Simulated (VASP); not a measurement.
# GaSb (I-4m2) in VASP: single point with PBE

Aim: the single point of GaSb with PBE.

Everything below comes from runs of VASP 6.6.1. Logs are shortened: lines on timing, memory, paths and dates and some standing lists are left out, and cuts for length are marked.

### Step 1. The cell of the first run

It takes space group I-4m2 (No. 119, tetragonal). Conventional cell: a = 4.450 Å, b = 4.450 Å, c = 5.967 Å, α = 90.00°, β = 90.00°, γ = 90.00°. Ga (site symmetry -4m2) has 4 Sb at 2.68 Å within 3.5 Å. Sb (site symmetry -4m2) has 4 Ga at 2.68 Å within 3.5 Å.

### Step 2. Single point, PBE (uniaxial strain along c: -4.0 %, then relaxed in part)

INCAR

```
PREC = Accurate
ENCUT = 520
EDIFF = 1E-6
ISMEAR = 0
SIGMA = 0.1
LREAL = False
LASPH = True
NELM = 60
ALGO = Normal
ISIF = 2
LWAVE = False
LCHARG = True
GGA = PE
LELF = True
LVHAR = True
NBANDS = 26
```

KPOINTS

```
Automatic mesh
0
Gamma
  12 12 8
```

POSCAR

```
GaSb
1.0
    3.1469462919      3.1469462919      0.0000000000
   -3.1469462919      3.1469462919      0.0000000000
    0.0000000000      0.0000000000      5.9668677581
Ga Sb
2 2
Direct
    0.0000000000      0.0000000000      0.0000000000
    0.5000000000      0.5000000000      0.5000000000
    0.5000000000      0.0000000000      0.2500000000
    0.0000000000      0.5000000000      0.7500000000
```

Potentials or basis: VASP PAW PBE potentials, release 64 (Ga_d, Sb).

Run with:

```bash
$ cat potpaw_PBE.64/Ga_d/POTCAR potpaw_PBE.64/Sb/POTCAR > POTCAR
$ mpirun -np 1 vasp_std > vasp.out
```

OUTCAR:

```text
PREC = Accurate
   ENCUT = 520
   EDIFF = 1E-6
   ISMEAR = 0
   LREAL = False
   LASPH = True
   NELM = 60
   ISIF = 2
   GGA = PE

 ion  position               nearest neighbor table
   1  0.000  0.000  0.000-   3 2.68   4 2.68   4 2.68   3 2.68
   2  0.500  0.500  0.500-   3 2.68   4 2.68   3 2.68   4 2.68
   3  0.500  0.000  0.250-   1 2.68   2 2.68   2 2.68   1 2.68
   4  0.000  0.500  0.750-   1 2.68   2 2.68   1 2.68   2 2.68

  LATTYP: Found a simple tetragonal cell.
 ALAT       =     4.4504541261
 C/A-ratio  =     1.3407323363

  Lattice vectors:

 A1 = (   3.1469462919,   3.1469462919,   0.0000000000)
 A2 = (  -3.1469462919,   3.1469462919,   0.0000000000)
 A3 = (   0.0000000000,   0.0000000000,   5.9668677581)

Analysis of symmetry for initial positions (statically):
=====================================================================
 Subroutine PRICEL returns following result:

  LATTYP: Found a body centered tetragonal cell.
 ALAT       =     4.4504541261
 C/A-ratio  =     1.3407323363

  Lattice vectors:

 A1 = (   0.0000000000,  -3.1469462919,  -2.9834338791)
 A2 = (   0.0000000000,   3.1469462919,  -2.9834338790)
 A3 = (   3.1469462919,   0.0000000000,   2.9834338791)

   2 primitive cells build up your supercell.

 Routine SETGRP: Setting up the symmetry group for a
 simple tetragonal supercell.

 Subroutine GETGRP returns: Found  8 space group operations
 (whereof  8 operations were pure point group operations)
 out of a pool of 16 trial point group operations.

The static configuration has the point symmetry D_2d.

Analysis of symmetry for dynamics (positions and initial velocities):
=====================================================================
 Subroutine PRICEL returns following result:

  LATTYP: Found a body centered tetragonal cell.
 ALAT       =     4.4504541261
 C/A-ratio  =     1.3407323363

  Lattice vectors:

 A1 = (   0.0000000000,  -3.1469462919,  -2.9834338791)
 A2 = (   0.0000000000,   3.1469462919,  -2.9834338790)
 A3 = (   3.1469462919,   0.0000000000,   2.9834338791)

   2 primitive cells build up your supercell.

 Routine SETGRP: Setting up the symmetry group for a
 simple tetragonal supercell.

 Subroutine GETGRP returns: Found  8 space group operations
 (whereof  8 operations were pure point group operations)
 out of a pool of 16 trial point group operations.

The dynamic configuration has the point symmetry D_2d.

 Subroutine INISYM returns: Found  8 space group operations
 (whereof  8 operations are pure point group operations),
 and found     2 'primitive' translations

----------------------------------------------------------------------------------------

                                     Primitive cell

  volume of cell :      59.0915

  direct lattice vectors                    reciprocal lattice vectors
     0.000000000 -3.146946292 -2.983433879     0.158884186 -0.158884186 -0.167592117
     0.000000000  3.146946292 -2.983433879     0.158884186  0.158884186 -0.167592117
     3.146946292  0.000000000  2.983433879     0.317768372  0.000000000  0.000000000

  length of vectors
     4.336375062  4.336375062  4.336375062     0.280313194  0.280313194  0.317768372

  position of ions in fractional coordinates (direct lattice)
     0.000000000  0.000000000  0.000000000
     0.750000000  0.250000000  0.500000000

  ion indices of the primitive-cell ions
   primitive index   ion index
                 1           1
                 2           3

----------------------------------------------------------------------------------------

 KPOINTS: Automatic mesh

Automatic generation of k-mesh.
 Grid dimensions read from file:
 generate k-points for:   12   12    8

 Generating k-lattice:

  Cartesian coordinates                     Fractional coordinates (reciprocal lattice)
     0.013240349  0.013240349  0.000000000     0.083333333  0.000000000  0.000000000
    -0.013240349  0.013240349  0.000000000     0.000000000  0.083333333  0.000000000
     0.000000000  0.000000000  0.020949015     0.000000000  0.000000000  0.125000000

  Length of vectors
     0.018724681  0.018724681  0.020949015

  Shift w.r.t. Gamma in fractional coordinates (k-lattice)
     0.000000000  0.000000000  0.000000000

 Subroutine IBZKPT returns following result:
 ===========================================

 Found    140 irreducible k-points:

 Following reciprocal coordinates:
            Coordinates               Weight
  0.000000  0.000000  0.000000      1.000000
  0.083333  0.000000  0.000000      4.000000
  0.166667  0.000000  0.000000      4.000000
  0.250000  0.000000  0.000000      4.000000
  0.333333  0.000000  0.000000      4.000000
  0.416667  0.000000  0.000000      4.000000
[... 16 lines left out ...]
  0.333333  0.333333  0.000000      4.000000
  0.416667  0.333333  0.000000      8.000000
 [... further k-points ...]
   k-points           NKPTS =    140   k-points in BZ     NKDIM =    140   number of bands    NBANDS=     26
   number of dos      NEDOS =    301   number of ions     NIONS =      4
   total plane-waves  NPLWV =  62208
   dimension x,y,z NGX =    36 NGY =   36 NGZ =   48
   dimension x,y,z NGXF=    72 NGYF=   72 NGZF=   96
   ions per type =               2   2
   NGX,Y,Z   is equivalent  to a cutoff of  13.45, 13.45, 13.37 a.u.
   NGXF,Y,Z  is equivalent  to a cutoff of  26.90, 26.90, 26.75 a.u.
 SYSTEM =  unknown system
   PREC   = accura    normal or accurate (medium, high low for compatibility)
   ISTART =      0    job   : 0-new  1-cont  2-samecut
   ICHARG =      2    charge: 1-file 2-atom 10-const
   ISPIN  =      1    spin polarized calculation?
   LNONCOLLINEAR =      F non collinear calculations
   LSORBIT =      F    spin-orbit coupling
   LASPH  =      T    aspherical Exc in radial PAW
   ENCUT  =  520.0 eV  38.22 Ry    6.18 a.u.   8.27  8.27 11.09*2*pi/ulx,y,z
   NELM   =     60;   NELMIN=  2; NELMDL= -5     # of ELM steps
   EDIFF  = 0.1E-05   stopping-criterion for ELM
   LREAL  =      F    real-space projection
   EDIFFG = 0.1E-04   stopping-criterion for IOM
   NSW    =      0    number of steps for IOM
   IBRION =     -1    ionic relax: 0-MD 1-quasi-New 2-CG
   NFREE  =      0    steps in history (QN), initial steepest desc. (CG)
   ISIF   =      2    stress and relaxation
   ISYM   =      2    0-nonsym 1-usesym 2-fastsym
   POTIM  = 0.5000    time-step for ionic-motion
   TEBEG  =    0.0;   TEEND  =   0.0 temperature during run
   PSTRESS=    0.0 pullay stress
   NELECT =      36.0000    total number of electrons
   NUPDOWN=      -1.0000    fix difference up-down
   EMIN   =  10.00;   EMAX   =-10.00  energy-range for DOS
   EFERMI =   0.00;   METHOD = LEGACY
   ISMEAR =     0;   SIGMA  =   0.10  broadening in eV -4-tet -1-fermi 0-gaus
   EFERMI_NEDOS =   21; number of points for ismear=-14 and -15
   IALGO  =     38    algorithm
   IMIX   =      4    mixing-type and parameters
     AMIX     =   0.40;   BMIX     =  1.00
     AMIX_MAG =   1.60;   BMIX_MAG =  1.00
  volume/ion in A,a.u.               =      29.55       199.38
  Fermi-wavevector in a.u.,A,eV,Ry     =   1.101516  2.081563 16.508446  1.213337
  Thomas-Fermi vector in A             =   2.237944
   LORBIT       =      0    0 simple, 1 ext, 2 COOP (PROOUT), +10 PAW based schemes
   GGA     = PE    functional components
   LHFCALC =     F    Hartree Fock is set to
   AEXX    =    0.0000 exact exchange contribution
   IVDW    =     0    specifies the selected vdW correction
   LEPSILON=     F    determine dielectric tensor
   LRPA    =     F    only Hartree local field effects (RPA)
 non-spin polarized calculation
 Gauss-broadening in eV      SIGMA  =   0.10
  energy-cutoff  :      520.00
  volume of cell :      118.18
 maximum number of plane-waves:      3210
 NGX is ok and might be reduce to    36

 number of electron      35.9999973 magnetization

 Free energy of the ion-electron system (eV)
  ---------------------------------------------------
  ext. energy  EPLUGINS =         0.00000000
  ---------------------------------------------------
  free energy    TOTEN  =       -14.71542397 eV

  energy without entropy =      -14.71531772  energy(sigma->0) =      -14.71537084

 E-fermi :   4.6735     XC(G=0):  -8.9554

 val. band max:        4.5365113035   @ k =   0.0833   0.0000   0.0000
 cond. band min:       4.7341671734   @ k =   0.0000   0.0000   0.0000
 fundamental gap:      0.1976558699
 Fermi energy:         4.6735094351

 k-point     1 :       0.0000    0.0000    0.0000
  band No.  band energies     occupation
      1     -10.4619      2.00000
      2     -10.4254      2.00000
      3     -10.4254      2.00000
      4     -10.4179      2.00000
      5     -10.4029      2.00000
      6     -10.4029      2.00000
[... 18 lines left out ...]
     25      10.3336      0.00000
     26      12.6626      0.00000

 k-point     2 :       0.0833    0.0000    0.0000
  band No.  band energies     occupation
      1     -10.4612      2.00000
      2     -10.4265      2.00000
      3     -10.4250      2.00000
      4     -10.4173      2.00000
      5     -10.4035      2.00000
      6     -10.4033      2.00000
[... 18 lines left out ...]
     25      10.5931      0.00000
     26      12.2193      0.00000

 k-point     3 :       0.1667    0.0000    0.0000
  band No.  band energies     occupation
      1     -10.4593      2.00000
      2     -10.4294      2.00000
      3     -10.4238      2.00000
      4     -10.4157      2.00000
      5     -10.4049      2.00000
      6     -10.4043      2.00000
[... 18 lines left out ...]
     25      11.2647      0.00000
     26      11.6693      0.00000

 k-point     4 :       0.2500    0.0000    0.0000
  band No.  band energies     occupation
      1     -10.4567      2.00000
      2     -10.4336      2.00000
      3     -10.4219      2.00000
      4     -10.4137      2.00000
      5     -10.4065      2.00000
      6     -10.4060      2.00000
[... 18 lines left out ...]
     25      11.0535      0.00000
     26      11.2368      0.00000

 k-point     5 :       0.3333    0.0000    0.0000
  band No.  band energies     occupation
      1     -10.4536      2.00000
      2     -10.4383      2.00000
      3     -10.4195      2.00000
      4     -10.4119      2.00000
      5     -10.4082      2.00000
      6     -10.4079      2.00000
[... 18 lines left out ...]
     25      10.4656      0.00000
     26      10.4665      0.00000

 k-point     6 :       0.4167    0.0000    0.0000
  band No.  band energies     occupation
      1     -10.4504      2.00000
      2     -10.4428      2.00000
      3     -10.4168      2.00000
      4     -10.4109      2.00000
      5     -10.4105      2.00000
      6     -10.4088      2.00000
[... 427 lines left out ...]
 k-point    21 :       0.4167    0.2500    0.0000
  band No.  band energies     occupation
      1     -10.4565      2.00000
      2     -10.4533      2.00000
      3     -10.4082      2.00000
      4     -10.4067      2.00000
      5     -10.4052      2.00000
      6     -10.4038      2.00000
[... 18 lines left out ...]
     25      11.2676      0.00000
     26      11.4685      0.00000

 k-point    22 :       0.5000    0.2500    0.0000
  band No.  band energies     occupation
      1     -10.4556      2.00000
      2     -10.4556      2.00000
      3     -10.4067      2.00000
      4     -10.4067      2.00000
      5     -10.4045      2.00000
      6     -10.4045      2.00000
[... 18 lines left out ...]
     25      11.8994      0.00000
     26      11.8994      0.00000

 k-point    23 :       0.3333    0.3333    0.0000
  band No.  band energies     occupation
      1     -10.4584      2.00000
      2     -10.4543      2.00000
      3     -10.4073      2.00000
      4     -10.4056      2.00000
      5     -10.4042      2.00000
      6     -10.4025      2.00000
[... 18 lines left out ...]
     25      10.7799      0.00000
     26      11.5733      0.00000

 k-point    24 :       0.4167    0.3333    0.0000
  band No.  band energies     occupation
      1     -10.4595      2.00000
      2     -10.4576      2.00000
      3     -10.4049      2.00000
      4     -10.4039      2.00000
      5     -10.4027      2.00000
      6     -10.4022      2.00000
[... 18 lines left out ...]
     25      11.5285      0.00000
     26      12.1594      0.00000

 [... further k-points ...]

------------------------ aborting loop because EDIFF is reached ----------------------------------------

  FORCE on cell =-STRESS in cart. coord.  units (eV):
  Direction    XX          YY          ZZ          XY          YZ          ZX
  --------------------------------------------------------------------------------------
  -------------------------------------------------------------------------------------
  Total        0.0553559      0.0553559      1.5386378      0.0000000     -0.0000000      0.0000000
  in kB        0.7504463      0.7504463     20.8589245      0.0000000     -0.0000000      0.0000000
  external PRESSURE =       7.4532723 kB  Pullay stress =       0.0000000 kB

 VOLUME and BASIS-vectors are now :
 -----------------------------------------------------------------------------
  energy-cutoff  :      520.00
  volume of cell :      118.18
      direct lattice vectors                 reciprocal lattice vectors
     3.146946292  3.146946292  0.000000000     0.158884186  0.158884186  0.000000000
    -3.146946292  3.146946292  0.000000000    -0.158884186  0.158884186  0.000000000
     0.000000000  0.000000000  5.966867758     0.000000000  0.000000000  0.167592117

 POSITION                                       TOTAL-FORCE (eV/Angst)
 -----------------------------------------------------------------------------------
      0.00000      0.00000      0.00000         0.000000     -0.000000      0.000000
      0.00000      3.14695      2.98343         0.000000      0.000000      0.000000
      1.57347      1.57347      1.49172        -0.000000     -0.000000      0.000000
     -1.57347      1.57347      4.47515        -0.000000     -0.000000     -0.000000
 -----------------------------------------------------------------------------------
    total drift:                               -0.000000      0.000000      0.000000

  FREE ENERGIE OF THE ION-ELECTRON SYSTEM (eV)
  ---------------------------------------------------
  free  energy   TOTEN  =       -14.7154239690 eV

  energy  without entropy=      -14.7153177191  energy(sigma->0) =      -14.71537084
```

Run time: 14 min. Hardware: 1 thread of Intel Xeon 8259CL, shared host; peak memory 0.48 GiB.

Results:

| Item | Value |
| --- | --- |
| Free energy | -14.7154 eV |
| Pressure | 0.7 GPa |
| Band gap on the k mesh | 0.20 eV |

Caveat: the cell differs from its parent crystal (uniaxial strain along c: -4.0 %, then relaxed in part); semilocal functionals underestimate gaps, and a narrow one can read as zero; spin-orbit coupling is left out, which moves the levels of the heavy elements. A k mesh can miss the band edges.
